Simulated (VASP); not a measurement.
Crystal: RbRu2.

```
CELL_PARAMETERS angstrom
3.80004 0.00000 0.00000
-1.90002 3.29093 0.00000
0.00000 0.00000 6.55257
ATOMIC_POSITIONS crystal
Rb 0.00000 0.00000 0.00000
Ru 0.33333 0.66667 0.43500
Ru 0.66667 0.33333 0.56500
```

The cell was generated, and may not be a known phase.

```yaml
Program: VASP 6.6.1
Task: relaxation of cell and atoms
Functional: PBE
Potentials_or_basis: VASP PAW PBE potentials, release 64 (Rb_sv, Ru_pv)
Cutoff: 600 eV
k_mesh: 12 × 12 × 8
Occupations: gaussian, width 0.1 eV
Spin: no spin polarisation
```

At the start: pressure 0.1 GPa; volume 27.31 Å³/atom.

Question: How do energy, volume and symmetry change on relaxing?

Answer: Over 39 steps the energy falls by 76.4 meV/atom and the volume is 27.53 Å³/atom (+0.8 %); space group P-3m1 (No. 164, to 0.1 Å) before and after.

Step by step:
```csv
step,energy change (eV),largest force (eV/Å),pressure (GPa),volume (Å³)
1,0.0000,0.0223,0.07,81.94
2,-0.0006,0.0510,-0.10,82.09
3,-0.0007,0.0665,-0.17,82.17
4,-0.0008,0.0986,-0.37,82.33
5,-0.0010,0.0928,-0.36,82.31
6,-0.0014,0.0774,-0.34,82.27
7,-0.0023,0.0559,-0.31,82.19
8,-0.0040,0.0522,-0.24,82.01
9,-0.0111,0.1869,-0.17,81.63
10,-0.0660,1.0581,-0.25,80.74
11,-0.1040,0.6216,-0.91,78.47
12,-0.1295,0.9608,-0.71,79.56
13,-0.1306,0.8986,-0.76,79.35
14,-0.1308,0.8918,-0.76,79.34
15,-0.1312,0.8736,-0.79,79.30
16,-0.1313,0.8372,-0.81,79.22
17,-0.1313,0.8524,-0.80,79.25
18,-0.1318,0.8492,-0.79,79.25
19,-0.1330,0.8429,-0.75,79.23
20,-0.1355,0.8294,-0.68,79.20
21,-0.1403,0.8024,-0.54,79.13
22,-0.1492,0.7490,-0.27,78.99
23,-0.1644,0.6384,0.34,78.70
24,-0.1831,0.3883,1.57,78.14
25,-0.1662,0.2644,4.34,77.01
26,-0.1863,0.2237,2.29,77.83
27,-0.1972,0.1551,1.95,78.43
28,-0.2180,0.0586,0.99,80.24
29,-0.2103,0.3360,-0.68,83.93
30,-0.2219,0.2148,0.27,81.75
31,-0.2220,0.1991,0.37,81.56
32,-0.2247,0.1422,0.18,81.85
33,-0.2278,0.0464,-0.41,82.73
34,-0.2290,0.0459,0.00,82.51
35,-0.2290,0.0456,0.00,82.52
36,-0.2291,0.0237,0.02,82.52
37,-0.2291,0.0047,0.04,82.52
38,-0.2291,0.0005,0.05,82.52
39,-0.2291,0.0005,0.00,82.59
```

Final structure:
```
Rb Ru
1.0
     3.98882    0.00000    0.00000
    -1.99441    3.45442    0.00000
     0.00000    0.00000    5.99393
Rb Ru
1 2
Direct
  0.00000 0.00000 0.00000
  0.33333 0.66667 0.46432
  0.66667 0.33333 0.53568
```

Timing: the PBE cell relaxation behind this (3 atoms in its input) took 62 min (wall time) on one MPI rank of Intel Xeon 6975P-C (Granite Rapids). The command was `mpirun -np 1 vasp_std > vasp.out`. The host was shared with other jobs.
